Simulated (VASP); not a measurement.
The system is K.

```
CELL_PARAMETERS angstrom
3.45988 0.00000 0.00000
-1.72994 2.99634 0.00000
0.00000 0.00000 11.30347
ATOMIC_POSITIONS crystal
K 0.00000 0.00000 0.00000
K 0.33333 0.66667 0.25000
K 0.00000 0.00000 0.50000
K 0.66667 0.33333 0.75000
```

This isn't the form of K at room conditions, which is bcc.

* Program: VASP 6.6.1
* Task: relaxation of cell and atoms
* Functional: PBE
* Potentials or basis: VASP PAW PBE potentials, release 64 (K_sv)
* Cutoff: 600 eV
* k mesh: 6 × 6 × 2
* Occupations: gaussian, width 0.1 eV
* Spin: no spin polarisation

At the start: pressure 16.9 GPa; volume 29.30 Å³/atom.

Task: How do energy, volume and symmetry change on relaxing?

Result: Over 9 steps the energy falls by 1199.4 meV/atom and the volume is 72.58 Å³/atom (+147.8 %); space group P6_3/mmc (No. 194, to 0.1 Å) before and after.

The path:
```
step  energy change (eV)  largest force (eV/Å)  pressure (GPa)  volume (Å³)
   1              0.0000                0.0000           16.88       117.18
   2             -3.6577                0.0000            4.74       177.72
   3             -4.6083                0.0000            1.28       234.03
   4             -4.5531                0.0000           -0.66       379.95
   5             -4.7787                0.0000           -0.24       307.46
   6             -4.7933                0.0000            0.04       285.79
   7             -4.7935                0.0000           -0.03       290.22
   8             -4.7952                0.0000           -0.03       290.26
   9             -4.7974                0.0000           -0.03       290.33
```

Final structure:
```yaml
crystal:
  lattice:
    - [4.72477, 0.00000, 0.00000]
    - [-2.36239, 4.09177, 0.00000]
    - [0.00000, 0.00000, 15.01743]
  atoms:
    - { symbol: K, position: [0.00000, 0.00000, 0.00000] }
    - { symbol: K, position: [0.33333, 0.66667, 0.25000] }
    - { symbol: K, position: [0.00000, 0.00000, 0.50000] }
    - { symbol: K, position: [0.66667, 0.33333, 0.75000] }
```

Caveat: the volume moved by over 15 % at a fixed basis, so the end points are rough.

Cost: the PBE cell relaxation behind this (4 atoms in its input) needed 3.3 min (wall time) on one MPI rank of AMD EPYC 9R45 (Zen 5). Launch command: `mpirun -np 1 vasp_std > vasp.out`. The host was shared with other jobs, which can slow a run.
